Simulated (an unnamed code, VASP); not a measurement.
## One calculation of Li2MgSiTe4, two programs

```
CELL_PARAMETERS angstrom
-3.22423 3.22423 6.01937
3.22423 -3.22423 6.01937
3.22423 3.22423 -6.01937
ATOMIC_POSITIONS crystal
Li 0.00000 0.00000 0.00000
Li 0.75000 0.25000 0.50000
Mg 0.25000 0.75000 0.50000
Si 0.50000 0.50000 0.00000
Te 0.14585 0.60509 0.99090
Te 0.39491 0.38581 0.54076
Te 0.61419 0.15495 0.00910
Te 0.84505 0.85415 0.45924
```

Alike in both runs: task single point; functional PBE; k mesh 6 × 6 × 6; no spin polarisation.

|  | VASP | unnamed code |
| --- | --- | --- |
| version | VASP 6.6.1 | unnamed code |
| potentials or method | VASP PAW PBE potentials, release 64 (Li_sv, Mg, Si, Te) | plane waves, PAW |
| plane-wave cutoff (eV) | 520 | 420 |
| occupations | gaussian, width 0.01 eV | fixed |
| valence electrons in the cell | 36 | 84 |

```tsv
	VASP	unnamed code	unnamed code less VASP
gap on the k mesh at the Fermi level (eV)	1.74	1.74	+0.001
rms of the force components (eV/Å)	0.005	0.002	-0.0032
```

Atom by atom the forces differ by 0.007 eV/Å (rms over components). VASP's potentials hold 36 valence electrons a cell and the unnamed code's 84, so a difference there can come from the potentials and not from the codes.

Neither program's run includes spin-orbit coupling. Noted on VASP's run: the cutoff is under 1.25 times that of the potentials, so the pressure is a little rough.

Cost of the runs:

|  | VASP | unnamed code |
| --- | --- | --- |
| wall time | not given | 21 s |
| run on | 1 core | 2 threads |
| processor | virtual AMD Turin | Arm Neoverse V2 |
| launch command | `mpirun -np 1 vasp_std > vasp.out` | `dft run input.yaml --threads 2 --pin off --max-ram 3686MiB --backend cpu --events-out ev --progress --plain --runs-dir out` |

Each time is that of a single run on a host shared with other jobs, which can slow it. A time includes anything else that the run computed. The unnamed code was a development build.
